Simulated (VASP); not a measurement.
# Na15S8 (a cell with a defect) in VASP: notebook, part 2 of 2

VASP 6.6.1. The steps go on from the part before.

### Step 3. Electric field gradients, r2SCAN (atoms taken out)

Input file POSCAR:

```
Na15S8
1.0
    0.0000000000      6.4983089786      6.4983089786
    6.4983089786      0.0000000000      6.4983089786
    6.4983089786      6.4983089786      0.0000000000
Na S
15 8
Direct
    0.1227509140      0.1227509140      0.6272490860
    0.1227509140      0.6272490860      0.1227509140
    0.1227509140      0.6272490860      0.6272490860
    0.6272490860      0.1227509140      0.1227509140
    0.6272490860      0.1227509140      0.6272490860
    0.6272490860      0.6272490860      0.1227509140
    0.6250000000      0.6250000000      0.6250000000
    0.3750000000      0.3750000000      0.3750000000
    0.3591098264      0.3591098264      0.8908901736
    0.3591098264      0.8908901736      0.3591098264
    0.3591098264      0.8908901736      0.8908901736
    0.8908901736      0.3591098264      0.3591098264
    0.8908901736      0.3591098264      0.8908901736
    0.8908901736      0.8908901736      0.3591098264
    0.8750000000      0.8750000000      0.8750000000
   -0.0039529845     -0.0039529845     -0.0039529845
   -0.0039529845     -0.0039529845      0.5118589535
   -0.0039529845      0.5118589535     -0.0039529845
    0.0009475395      0.4996841535      0.4996841535
    0.5118589535     -0.0039529845     -0.0039529845
    0.4996841535      0.0009475395      0.4996841535
    0.4996841535      0.4996841535      0.0009475395
    0.4996841535      0.4996841535      0.4996841535
```

Input file INCAR.step1:

```
PREC = Accurate ; ENCUT = 520
ISMEAR = -1 ; SIGMA = 0.01
LREAL = Auto ; LASPH = True
NELM = 100 ; NELECT = 154.0
NBANDS = 94 ; GGA = PE
ALGO = Normal ; EDIFF = 1E-4
LWAVE = True ; LCHARG = False
```

Input file INCAR.step2:

```
PREC = Accurate ; ENCUT = 520
EDIFF = 1E-8 ; ISMEAR = -1
SIGMA = 0.01 ; LREAL = Auto
LASPH = True ; NELM = 100
ALGO = Normal ; ISIF = 2
LWAVE = False ; LCHARG = False
METAGGA = R2SCAN ; LMIXTAU = True
LEFG = True ; NELECT = 154.0
NBANDS = 94 ; ISTART = 1
```

Input file KPOINTS:

```
regular mesh
0
Gamma
  3 3 3
```

Potentials or basis: VASP PAW PBE potentials, release 64 (Na_pv, S).

Command:

```sh
$ cat potpaw_PBE.64/Na_pv/POTCAR potpaw_PBE.64/S/POTCAR > POTCAR
$ cp INCAR.step1 INCAR
$ mpirun -np 1 vasp_std > vasp.out
$ cp INCAR.step2 INCAR
$ mpirun -np 1 vasp_std > vasp.out
```

OUTCAR:

```text
PREC = Accurate
   ENCUT = 520
   EDIFF = 1E-8
   ISMEAR = -1
   LREAL = Auto
   LASPH = True
   NELM = 100
   ISIF = 2
   METAGGA = R2SCAN
   NELECT = 154.0
   ISTART = 1

 ion  position               nearest neighbor table
   1  0.123  0.123  0.627-  16 2.77  17 2.77
   2  0.123  0.627  0.123-  16 2.77  18 2.77
   3  0.123  0.627  0.627-  17 2.77  18 2.77
   4  0.627  0.123  0.123-  16 2.77  20 2.77
   5  0.627  0.123  0.627-  17 2.77  20 2.77
   6  0.627  0.627  0.123-  18 2.77  20 2.77
   7  0.625  0.625  0.625-
   8  0.375  0.375  0.375-
   9  0.359  0.359  0.891-  18 2.74  20 2.74
  10  0.359  0.891  0.359-  17 2.74  20 2.74
  11  0.359  0.891  0.891-  20 2.74  16 2.74
  12  0.891  0.359  0.359-  17 2.74  18 2.74
  13  0.891  0.359  0.891-  18 2.74  16 2.74
  14  0.891  0.891  0.359-  17 2.74  16 2.74
  15  0.875  0.875  0.875-  16 2.72  17 2.72  18 2.72  20 2.72
  16  0.996  0.996  0.996-  15 2.72  13 2.74  14 2.74  11 2.74   2 2.77   4 2.77   1 2.77
[... 671 lines left out ...]

 Electric field gradients after diagonalization (V/A^2)
 (convention: |V_zz| > |V_xx| > |V_yy|)
----------------------------------------------------------------------
 ion       V_xx      V_yy      V_zz     asymmetry (V_yy - V_xx)/ V_zz
----------------------------------------------------------------------
   1      -1.494    -0.716     2.210       0.352
   2      -1.494    -0.716     2.210       0.352
   3      -1.494    -0.712     2.206       0.354
   4      -1.494    -0.716     2.210       0.352
   5      -1.494    -0.712     2.206       0.354
   6      -1.494    -0.712     2.206       0.354
[... 15 lines left out ...]
  22       1.901     1.899    -3.800       0.000
  23       1.900     1.900    -3.801       0.000
----------------------------------------------------------------------

           NMR quadrupolar parameters

 Cq : quadrupolar parameter    Cq=e*Q*V_zz/h
 eta: asymmetry parameters     (V_yy - V_xx)/ V_zz
 Q  : nuclear electric quadrupole moment in mb (millibarn)
----------------------------------------------------------------------
 ion       Cq(MHz)       eta       Q (mb)
----------------------------------------------------------------------
   1       0.005       0.352       1.000
   2       0.005       0.352       1.000
   3       0.005       0.354       1.000
   4       0.005       0.352       1.000
   5       0.005       0.354       1.000
   6       0.005       0.354       1.000
[... 15 lines left out ...]
  22      -0.009       0.000       1.000
  23      -0.009       0.000       1.000
----------------------------------------------------------------------
```

OUTCAR.step1:

```text
PREC = Accurate
   ENCUT = 520
   ISMEAR = -1
   LREAL = Auto
   LASPH = True
[... 637 lines left out ...]
      4.87373      8.15212      4.87373        -0.000000      0.003705     -0.000000
      4.87373      4.87373      8.15212        -0.000000     -0.000000      0.003705
[... 15 lines left out ...]
      3.25326      3.25326      6.49420        -0.000219     -0.000219      0.000219
      6.49420      6.49420      6.49420         0.000219      0.000219      0.000219
 -----------------------------------------------------------------------------------
    total drift:                               -0.000003     -0.000003     -0.000002

  FREE ENERGIE OF THE ION-ELECTRON SYSTEM (eV)
  ---------------------------------------------------
  free  energy   TOTEN  =       -75.4011314660 eV

  energy  without entropy=      -75.4011314660  energy(sigma->0) =      -75.40113147
```

It took 45 min on 1 thread of Intel Xeon Platinum 8275CL at 3.00GHz (Skylake/Cascade Lake), shared host; peak memory 0.85 GiB.

What came out:

```
Free energy                             : -144.9419 eV
Largest force                           : 0.031 eV/Å
Largest electric field gradient by atom : Na +2.2, -0.0, -8.2 (each value once); S -15.2, -3.8 (each value once) V/Å²
```

Forces on the atoms (eV/Å):
```
Na   0.000  0.000  0.001
Na   0.000  0.001  0.000
Na  -0.001  0.000  0.000
Na   0.001  0.000  0.000
Na   0.000 -0.001  0.000
Na   0.000  0.000 -0.001
Na   0.000  0.000  0.000
Na   0.000  0.000  0.000
Na   0.000  0.000 -0.008
Na   0.000 -0.008  0.000
Na   0.008  0.000  0.000
Na  -0.008  0.000  0.000
Na   0.000  0.008  0.000
Na   0.000  0.000  0.008
Na   0.000  0.000  0.000
S   -0.018 -0.018 -0.018
S    0.018  0.018 -0.018
S    0.018 -0.018  0.018
S   -0.009  0.009  0.009
S   -0.018  0.018  0.018
S    0.009 -0.009  0.009
S    0.009  0.009 -0.009
S   -0.009 -0.009 -0.009
```

Electric field gradients, principal values (V/Å²):
```tsv
atom	least	middle	greatest (by size)
1 Na	-0.716	-1.494	2.210
2 Na	-0.716	-1.494	2.210
3 Na	-0.712	-1.494	2.206
4 Na	-0.716	-1.494	2.210
5 Na	-0.712	-1.494	2.206
6 Na	-0.712	-1.494	2.206
7 Na	0.003	0.003	-0.006
8 Na	0.002	0.002	-0.005
9 Na	0.367	7.802	-8.169
10 Na	0.367	7.802	-8.169
11 Na	0.367	7.806	-8.173
12 Na	0.367	7.802	-8.169
13 Na	0.367	7.806	-8.173
14 Na	0.367	7.806	-8.173
15 Na	0.002	0.002	-0.005
16 S	7.599	7.599	-15.198
17 S	7.598	7.599	-15.198
18 S	7.598	7.599	-15.198
19 S	1.899	1.901	-3.800
20 S	7.598	7.599	-15.198
21 S	1.899	1.901	-3.800
22 S	1.899	1.901	-3.800
23 S	1.900	1.900	-3.801
```

Caveat: the cell carries a net charge on a neutralising background, which shifts energy and pressure; the cell differs from its parent crystal (atoms taken out); without QUAD_EFG the Cq values of the log hold for a quadrupole moment of 1 mb, not for the nuclei; the PAW data sets were made with another functional, which shifts forces and pressure a little.
